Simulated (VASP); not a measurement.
Wanted: the native input for a VASP 6.6.1 run.

```yaml
Task: single point
Functional: r2SCAN
Potentials_or_basis: VASP PAW PBE potentials, release 64 (Ti_sv)
Cutoff: 520 eV
k_mesh: 20 × 20 × 20
Occupations: gaussian, width 0.15 eV
Spin: no spin polarisation
Dipole_correction: no
Further_INCAR_settings: ALGO = Normal; EDIFF = 1e-07; NBANDS = 12
```

Ti:

```
Ti
1.0
     0.00000    2.09090    2.03000
     1.96910    0.00000    2.03000
     1.96910    2.09090    0.00000
Ti
1
Direct
  0.00000 0.00000 0.00000
```

This cell differs from its parent crystal: strain -0.0300 x Voigt [1, -1, 0, 0, 0, 0].

These files were run (other wordings do the same):

POSCAR

```
Ti
1.0
    0.0000000000      2.0909000000      2.0300000000
    1.9691000000      0.0000000000      2.0300000000
    1.9691000000      2.0909000000      0.0000000000
Ti
1
Direct
    0.0000000000      0.0000000000      0.0000000000
```

INCAR.step1

```
ALGO = Normal ; EDIFF = 1E-4
ENCUT = 520 ; GGA = PE
ISMEAR = 0 ; LASPH = True
LCHARG = False ; LREAL = False
LWAVE = True ; NBANDS = 12
NELM = 80 ; PREC = Accurate
SIGMA = 0.15
```

INCAR.step2

```
ALGO = Normal ; EDIFF = 1E-7
ENCUT = 520 ; ISIF = 2
ISMEAR = 0 ; ISTART = 1
LASPH = True ; LCHARG = False
LMIXTAU = True ; LREAL = False
LWAVE = False ; METAGGA = R2SCAN
NBANDS = 12 ; NELM = 80
PREC = Accurate ; SIGMA = 0.15
```

KPOINTS

```
k-points
0
Gamma
  20 20 20
```

Potentials or basis: VASP PAW PBE potentials, release 64 (Ti_sv).

Launch:

```bash
$ cat potpaw_PBE.64/Ti_sv/POTCAR > POTCAR
$ cp INCAR.step1 INCAR
$ mpirun -np 1 vasp_std > vasp.out
$ cp INCAR.step2 INCAR
$ mpirun -np 1 vasp_std > vasp.out
```

Results of the run:

```yaml
Pressure: 4.9 GPa
Band_gap_on_the_k_mesh: zero (bands 6 and 7 overlap by 1.49 eV)
```

Caveat: the cell differs from its parent crystal (strain -0.0300 x Voigt [1, -1, 0, 0, 0, 0]); the cell stands under pressure; the PAW data sets were made with another functional, which shifts forces and pressure a little.

Wall time 9.5 min on 1 thread of AMD EPYC 9R45 96-Core Processor (Zen 5), on a shared host, peak memory 0.31 GiB.
